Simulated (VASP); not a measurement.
Wanted: the native input for a VASP 6.6.1 run.

```
Task                   : single point
Functional             : PBEsol
Potentials or basis    : VASP PAW PBE potentials, release 64 (Ta_pv, N)
Cutoff                 : 520 eV
k mesh                 : 15 × 15 × 6
Occupations            : gaussian, width 0.1 eV
Spin                   : no spin polarisation
Dipole correction      : no
Further INCAR settings : ALGO = Normal; EDIFF = 1e-06; NBANDS = 27
```

The structure of Ta3N lies in POSCAR:

```
Ta3N
1.0
    3.0631526726      0.1147696779      0.1184993134
   -1.4321828797      2.4806014741     -0.0000074802
    0.2940432740      0.1697445307      7.0268667857
Ta N
3 1
Direct
    0.0000000000      0.0000000000      0.5000000000
    0.2741784214      0.6370892157      0.1547300604
    0.7258215786      0.3629107843      0.8452699396
    0.0000000000      0.0000000000      0.0000000000
```

This cell differs from its parent crystal: strained and its atoms moved.

These files were run (other wordings do the same):

INCAR

```
SYSTEM = Ta3N
ALGO = Normal
EDIFF = 1E-6
ENCUT = 520
GGA = PS
ISIF = 2
ISMEAR = 0
LASPH = .True.
LCHARG = .False.
LREAL = .False.
LWAVE = .False.
NBANDS = 27
NELM = 60
PREC = Accurate
SIGMA = 0.1
```

KPOINTS

```
k-points
0
Gamma
  15 15 6
  0 0 0
```

Potentials or basis: VASP PAW PBE potentials, release 64 (Ta_pv, N).

Command:

```console
$ cat potpaw_PBE.64/Ta_pv/POTCAR potpaw_PBE.64/N/POTCAR > POTCAR
$ mpirun -np 1 vasp_std > vasp.out
```

Results of the run:

The pressure is 35.4 GPa and the largest force is 4.981 eV/Å. The band gap on the k mesh is zero (bands 19 and 20 overlap by 1.54 eV).

Caveat: the cell differs from its parent crystal (strained and its atoms moved); the stress differs along the axes, from 25 to 44 GPa; the PAW data sets were made with another functional, which shifts forces and pressure a little; spin-orbit coupling is left out, which moves the levels of the heavy elements.

Run time: 2.9 min on 1 thread of Intel(R) Xeon(R) 6975P-C (Granite Rapids), on a shared host, peak memory 0.52 GiB.
